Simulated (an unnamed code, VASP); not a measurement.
One calculation of Ga, two programs

File POSCAR:

```
Ga
1.0
   -1.3843987196      1.3843987196      2.3112238365
    1.3843987196     -1.3843987196      2.3112238365
    1.3843987196      1.3843987196     -2.3112238365
Ga
1
Direct
    0.0000000000      0.0000000000      0.0000000000
```

File INCAR.step1:

```
SYSTEM = Ga
PREC = Accurate
ENCUT = 550
ISMEAR = 0
SIGMA = 0.1
LREAL = .False.
LASPH = .True.
NELM = 120
NBANDS = 12
GGA = PE
ALGO = Normal
EDIFF = 1E-5
LWAVE = .True.
LCHARG = .False.
GGA_COMPAT = .False.
```

File INCAR.step2:

```
SYSTEM = Ga
PREC = Accurate
ENCUT = 550
EDIFF = 1E-6
ISMEAR = 0
SIGMA = 0.1
LREAL = .False.
LASPH = .True.
NELM = 120
ALGO = Normal
ISIF = 2
LWAVE = .False.
LCHARG = .True.
METAGGA = R2SCAN
LMIXTAU = .True.
LELF = .True.
LVHAR = .True.
NBANDS = 12
ISTART = 1
GGA_COMPAT = .False.
```

File KPOINTS:

```
regular mesh
0
Gamma
  10 10 10
  0 0 0
```

Input for the unnamed code:

```yaml
crystal:
  lattice:
    - [-1.3843987196, 1.3843987196, 2.3112238365]
    - [1.3843987196, -1.3843987196, 2.3112238365]
    - [1.3843987196, 1.3843987196, -2.3112238365]
  atoms:
    - { symbol: Ga, position: [0.0, 0.0, 0.0] }
basis:
  ecutwfc: 500
kpoints:
  mp_grid: { grid: [10, 10, 10] }
hamiltonian:
  xc: r2scan
scf:
  occupations: { method: gaussian, width: 0.1 }
  lower_state_search: "off"
output:
  forces: true
  stress: true
  eigenvalues: true
```

Alike in both runs: task single point; functional r2SCAN; k mesh 10 × 10 × 10; occupations gaussian, width 0.1 eV; no spin polarisation.

|  | VASP | unnamed code |
| --- | --- | --- |
| version | VASP 6.6.1 | unnamed code |
| potentials or method | VASP PAW PBE potentials, release 64 (Ga_d) | scalar-relativistic, plane waves, PAW |
| plane-wave cutoff (eV) | 550 | 500 |
| valence electrons in the cell | 13 | 13 |

|  | VASP | unnamed code | unnamed code less VASP |
| --- | --- | --- | --- |
| gap on the k mesh at the Fermi level (eV) | none | none | - |
| pressure (GPa) | 0.7 | 0.7 | +0.03 |
| traceless stress, the component that is largest in VASP (GPa) | -2.38 | -2.41 | -0.027 |

VASP's potentials were made for PBE, not for r2SCAN. A gap of «none» marks a metal or a gap that the smearing closes. With one functional, cell and mesh, what is left measures potentials, basis and numerics.
